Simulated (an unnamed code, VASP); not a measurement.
## Two plane-wave programs on Sn2TeS3

```
CELL_PARAMETERS angstrom
2.48053 1.43213 7.47907
-2.48053 1.43213 7.47907
0.00000 -2.86427 7.47907
ATOMIC_POSITIONS crystal
Sn 0.08943 0.08943 0.08943
Sn 0.91057 0.91057 0.91057
Te 0.50000 0.50000 0.50000
S 0.00000 0.50000 0.50000
S 0.50000 0.00000 0.50000
S 0.50000 0.50000 0.00000
```

Change from the starting cell: species swapped into the Zr2AlFe3 type (R-3m, No. 166).

Alike in both runs: functional PBE; k mesh 6 × 6 × 6; occupations gaussian, width 0.1 eV; no spin polarisation.

The unnamed code relaxed the structure, and its values are those at the end. VASP's run is a single point on that final structure, the one shown.

```csv
,VASP,unnamed code
version,VASP 6.6.1,unnamed code
potentials or method,"VASP PAW PBE potentials, release 64 (Sn_d, Te, S)","scalar-relativistic, plane waves, PAW"
plane-wave cutoff (eV),520,420
valence electrons in the cell,52,62
```

```csv
,VASP,unnamed code,unnamed code less VASP
gap on the k mesh at the Fermi level (eV),none,none,-
pressure (GPa),-0.3,-0.2,+0.08
```

A gap of «none» marks a metal or a gap that the smearing closes. VASP's potentials hold 52 valence electrons a cell and the unnamed code's 62, so a difference there can come from the potentials and not from the codes.

Neither program's run includes spin-orbit coupling.

How long it took:

- unnamed code: 7.3 min of wall time on 1 thread of an Intel Xeon at 2.5 GHz (Skylake/Cascade Lake), started by `dft run input.yaml --threads 1 --pin off --max-ram 2560MiB --backend cpu --events-out ev --progress --plain --runs-dir out`.

Each time is that of a single run on a host shared with other jobs, which can slow it. The unnamed code's time covers its whole relaxation, of 13 steps. The unnamed code was a development build. These times show the scale of the cost.
